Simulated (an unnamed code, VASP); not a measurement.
**TiO2: VASP beside the unnamed code**

```xyz
6
Lattice="-1.9366 1.9366 4.9461 1.9366 -1.9366 4.9461 1.9366 1.9366 -4.9461" Properties=species:S:1:pos:R:3 pbc="T T T"
Ti    0.0000    1.9366    2.4731
Ti    0.0000    0.0000    0.0000
O     0.0000    1.9366    0.4310
O     0.0000    0.0000    7.8501
O     0.0000    0.0000    2.0421
O     0.0000    1.9366    4.5152
```

Alike in both runs: task single point; functional PBE; k mesh 8 × 8 × 8; no spin polarisation.

|  | VASP | unnamed code |
| --- | --- | --- |
| version | VASP 6.6.1 | unnamed code |
| potentials or method | VASP PAW PBE potentials, release 64 (Ti_sv, O) | plane waves, PAW |
| plane-wave cutoff (eV) | 520 | 420 |
| occupations | gaussian, width 0.01 eV | fixed |
| valence electrons in the cell | 48 | 48 |

VASP gave:

* gap on the k mesh at the Fermi level (eV): 1.99
* pressure (GPa): -10.0
* traceless stress, the component that is largest in VASP (GPa): -0.31
* rms of the force components (eV/Å): 0.126

Which values does the unnamed code return?

gap on the k mesh at the Fermi level (eV): 2.01; pressure (GPa): -10.6; traceless stress, the component that is largest in VASP (GPa): -0.34; rms of the force components (eV/Å): 0.133.

Atom by atom the forces differ by 0.007 eV/Å (rms over components).

How long it took:

- unnamed code: 3.7 s of wall time on 2 threads of an Arm Neoverse V1, started by `dft run input.yaml --threads 2 --pin off --max-ram 3686MiB --backend cpu --events-out ev --progress --plain --runs-dir out`.

Each run was timed once on a shared host, so it is rough. A time includes anything else that the run computed. The unnamed code was a development build. These times show the scale of the cost.
